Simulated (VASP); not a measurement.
Here is a VASP 6.6.1 calculation.

Contents of INCAR:

```
SYSTEM = Ni
PREC = Accurate ; ENCUT = 520
EDIFF = 1E-7 ; ISMEAR = -1
SIGMA = 0.05 ; LREAL = .False.
LASPH = .True. ; NELM = 150
ALGO = Normal ; ISIF = 2
LWAVE = .False. ; LCHARG = .True.
ISPIN = 2 ; MAGMOM = 0.527 0.527
LORBIT = 11 ; LMAXMIX = 4
GGA = PS ; LELF = .True.
LVHAR = .True. ; NBANDS = 21
```

Contents of KPOINTS:

```
Automatic mesh
0
Gamma
  13 13 13
  0 0 0
```

Contents of POSCAR:

```
Ni
1.0
    0.0000000000      2.2848331583      2.2848331583
    2.2848331583      0.0000000000      2.2848331583
    2.2848331583      2.2848331583      0.0000000000
Ni
2
Direct
    0.0000000000      0.0000000000      0.0000000000
    0.5000000000      0.5000000000      0.5000000000
```

Potentials or basis: VASP PAW PBE potentials, release 64 (Ni).

Run with:

```bash
$ cat potpaw_PBE.64/Ni/POTCAR > POTCAR
$ mpirun -np 1 vasp_std > vasp.out
```

(1) What does it give for the pressure?

(2) What does it give for the net moment?

(3) Estimate the site moments.

## Answers

(1) 0.8 GPa.

(2) 1.02 μB per cell.

(3) Ni +0.51 μB.

Caveat: the PAW data sets were made with another functional, which shifts forces and pressure a little.

Timing: the PBEsol single point behind this (2 atoms in its input) took 33 s of wall time on one MPI rank of Intel Xeon 6975P-C (Granite Rapids). The host was shared with other jobs, which can slow a run.
